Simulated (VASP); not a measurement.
## AlP: band structure with TB-mBJ

The system is AlP.

```xyz
2
Lattice="0.0000 2.7255 2.7255 2.7255 0.0000 2.7255 2.7255 2.7255 0.0000" Properties=species:S:1:pos:R:3 pbc="T T T"
P     4.0882    4.0882    4.0882
Al    0.0000    0.0000    0.0000
```

```
Program                : VASP 6.6.1
Task                   : band structure
Functional             : TB-mBJ
Potentials or basis    : VASP PAW PBE potentials, release 64 (P, Al)
Cutoff                 : 510 eV
k mesh                 : 11 × 11 × 11
Occupations            : gaussian, width 0.03 eV
Spin                   : no spin polarisation
Tolerance level        : tight
Purpose                : bands
Route                  : KPOINTS_OPT
Further INCAR settings : ALGO = Normal; EDIFF = 1e-07; NBANDS = 26
```

```
Band gap on the k mesh  : 2.44 eV (least direct gap 4.31 eV)
Band gap along the path : 2.39 eV (least direct gap 4.31 eV)
```

Levels at the corners of the path, in eV from the valence-band top:
| point | band 1 | band 2 | band 3 | band 4 | band 5 | band 6 | band 7 | band 8 | band 9 |
| --- | --- | --- | --- | --- | --- | --- | --- | --- | --- |
| Γ | -11.37 | 0.00 | 0.00 | 0.00 | 4.31 | 5.23 | 5.23 | 5.23 | 9.54 |
| X | -9.09 | -5.10 | -2.01 | -2.01 | 2.39 | 3.18 | 12.16 | 12.16 | 12.82 |
| X | -9.09 | -5.10 | -2.01 | -2.01 | 2.39 | 3.18 | 12.16 | 12.16 | 12.82 |
| W | -9.04 | -4.72 | -2.98 | -2.60 | 4.99 | 6.67 | 6.74 | 7.21 | 12.34 |
| W | -9.04 | -4.72 | -2.98 | -2.60 | 4.99 | 6.67 | 6.74 | 7.21 | 12.34 |
| K | -9.12 | -4.82 | -3.20 | -1.65 | 3.21 | 5.78 | 9.27 | 9.42 | 10.37 |
| K | -9.12 | -4.82 | -3.20 | -1.65 | 3.21 | 5.78 | 9.27 | 9.42 | 10.37 |
| Γ | -11.37 | 0.00 | 0.00 | 0.00 | 4.31 | 5.23 | 5.23 | 5.23 | 9.54 |
| Γ | -11.37 | 0.00 | 0.00 | 0.00 | 4.31 | 5.23 | 5.23 | 5.23 | 9.54 |
| L | -9.74 | -5.28 | -0.74 | -0.74 | 3.60 | 5.53 | 5.53 | 9.28 | 12.30 |
| L | -9.74 | -5.28 | -0.74 | -0.74 | 3.60 | 5.53 | 5.53 | 9.28 | 12.30 |
| U | -9.12 | -4.82 | -3.20 | -1.65 | 3.21 | 5.78 | 9.27 | 9.42 | 10.37 |
| U | -9.12 | -4.82 | -3.20 | -1.65 | 3.21 | 5.78 | 9.27 | 9.42 | 10.37 |
| W | -9.04 | -4.72 | -2.98 | -2.60 | 4.99 | 6.67 | 6.74 | 7.21 | 12.34 |
| W | -9.04 | -4.72 | -2.98 | -2.60 | 4.99 | 6.67 | 6.74 | 7.21 | 12.34 |
| L | -9.74 | -5.28 | -0.74 | -0.74 | 3.60 | 5.53 | 5.53 | 9.28 | 12.30 |
| L | -9.74 | -5.28 | -0.74 | -0.74 | 3.60 | 5.53 | 5.53 | 9.28 | 12.30 |
| K | -9.12 | -4.82 | -3.20 | -1.65 | 3.21 | 5.78 | 9.27 | 9.42 | 10.37 |
| U | -9.12 | -4.82 | -3.20 | -1.65 | 3.21 | 5.78 | 9.27 | 9.42 | 10.37 |
| X | -9.09 | -5.10 | -2.01 | -2.01 | 2.39 | 3.18 | 12.16 | 12.16 | 12.82 |

It took 3.3 min on 1 thread of AMD EPYC 9R45 96-Core Processor (Zen 5) (shared host), peak memory 0.19 GiB.
